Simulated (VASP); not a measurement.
Input of a VASP 6.6.1 run:

The input INCAR:

```
SYSTEM = Hf4Si
ALGO = Normal ; EDIFF = 1E-6
ENCUT = 500 ; GGA = PE
GGA_COMPAT = .False. ; ISIF = 2
ISMEAR = 0 ; LASPH = .True.
LCHARG = .False. ; LREAL = .False.
LWAVE = .False. ; NBANDS = 30
NELM = 120 ; PREC = Accurate
SIGMA = 0.2
```

Contents of KPOINTS:

```
k-points
0
Gamma
  5 5 5
  0 0 0
```

The input POSCAR:

```
Hf4Si
1.0
   -2.1411323341      2.1411323341      6.2544477615
    2.1411323341     -2.1411323341      6.2544477615
    2.1411323341      2.1411323341     -6.2544477615
Hf Si
4 1
Direct
    0.1287222524      0.6287222524      0.5000000000
    0.6287222524      0.1287222524      0.5000000000
    0.8712777476      0.3712777476      0.5000000000
    0.3712777476      0.8712777476      0.5000000000
    0.5000000000      0.5000000000      0.0000000000
```

Potentials or basis: VASP PAW PBE potentials, release 64 (Hf_pv, Si).

Launch:

```bash
$ cat potpaw_PBE.64/Hf_pv/POTCAR potpaw_PBE.64/Si/POTCAR > POTCAR
$ mpirun -np 1 vasp_std > vasp.out
```

(1) What does it give for the band gap on the k mesh?

(2) What does it give for the pressure?

## Answers

(1) zero (bands 22 and 23 overlap by 0.69 eV).

(2) 0.1 GPa.

Caveat: spin-orbit coupling is left out, which moves the levels of the heavy elements.

Timing: the PBE single point behind this (5 atoms in its input) took 2.8 min of wall time on one MPI rank of Intel Xeon 8481C. The host was shared, so the time is rough.
